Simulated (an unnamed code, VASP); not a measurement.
Ni2TeO2 in VASP and in the unnamed code

```
Ni Te O
1.0
    -1.74277    1.78670    5.55187
     1.74277   -1.78670    5.55187
     1.74277    1.78670   -5.55187
Ni Te O
2 1 2
Cartesian
  0.0000 1.7867 3.6331
  1.7428 0.0000 1.9188
  0.0000 0.0000 0.0000
  0.0000 0.0000 3.2125
  0.0000 0.0000 7.8912
```

Alike in both runs: functional PBE; k mesh 12 × 12 × 12; occupations gaussian, width 0.1 eV; no spin polarisation.

The unnamed code relaxed the structure, and its values are those at the end. VASP's run is a single point on that final structure, the one shown.

|  | VASP | unnamed code |
| --- | --- | --- |
| version | VASP 6.6.1 | unnamed code |
| potentials or method | VASP PAW PBE potentials, release 64 (Ni, Te, O) | scalar-relativistic, plane waves, PAW |
| plane-wave cutoff (eV) | 520 | 420 |
| valence electrons in the cell | 38 | 64 |

The unnamed code gave:

* gap on the k mesh at the Fermi level (eV): none
* pressure (GPa): 0.0

Question: Which values does VASP return?

Answer: gap on the k mesh at the Fermi level (eV): none; pressure (GPa): 0.2.

A gap of «none» marks a metal or a gap that the smearing closes. With one functional, cell and mesh, what is left measures potentials, basis and numerics. VASP's potentials hold 38 valence electrons a cell and the unnamed code's 64, so a difference there can come from the potentials and not from the codes.

Spin-orbit coupling is off throughout.

How long it took:

|  | VASP | unnamed code |
| --- | --- | --- |
| wall time | not given | 110 s |
| run on | 1 core | 1 thread |
| processor | Intel Xeon 8259CL | Intel Xeon 6975P-C (Granite Rapids) |
| launch command | `mpirun -np 1 vasp_std > vasp.out` | `dft run input.yaml --threads 1 --pin off --max-ram 2560MiB --backend cpu --events-out ev --progress --plain --runs-dir out` |

Each run was timed once on a shared host, so it is rough. The unnamed code's time covers its whole relaxation, of 6 steps. The unnamed code was a development build. These times show the scale of the cost.
